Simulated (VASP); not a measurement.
## Ir: single point with PBE+D3(BJ)

Ir:

```
CELL_PARAMETERS angstrom
0.00000 1.92696 1.92696
1.92696 0.00000 1.92696
1.92696 1.92696 0.00000
ATOMIC_POSITIONS crystal
Ir 0.00000 0.00000 0.00000
```

| Property | Result |
| --- | --- |
| Program | VASP 6.6.1 |
| Task | single point |
| Functional | PBE |
| Dispersion | D3(BJ) |
| Potentials or basis | VASP PAW PBE potentials, release 64 (Ir) |
| Cutoff | 500 eV |
| k mesh | 8 × 8 × 8 |
| Occupations | gaussian, width 0.1 eV |
| Spin | no spin polarisation |

```json
{
  "Pressure": "-1.9 GPa",
  "Band gap on the k mesh": "zero (an odd number of electrons rules out a gap without spin polarisation)",
  "Dispersion energy per atom": "-0.726 eV"
}
```

Levels at points of the mesh, in eV from the Fermi level:
```csv
k point,band 1,band 2,band 3,band 4,band 5,band 6,band 7,band 8,band 9
"(0.00, 0.00, 0.00)",-11.05,-3.87,-3.87,-3.87,-1.22,-1.22,14.28,19.82,19.82
"(0.50, 0.00, 0.00)",-8.04,-3.97,-3.97,-0.78,0.83,0.83,7.10,13.83,19.64
"(0.50, 0.50, 0.00)",-7.83,-7.27,0.80,1.39,1.39,1.64,10.31,11.60,11.60
```

Run time: 8.2 s on 1 thread of Intel Xeon 8259CL (shared host), peak memory 0.14 GiB.

Caveat: spin-orbit coupling is left out, which moves the levels of the heavy elements.
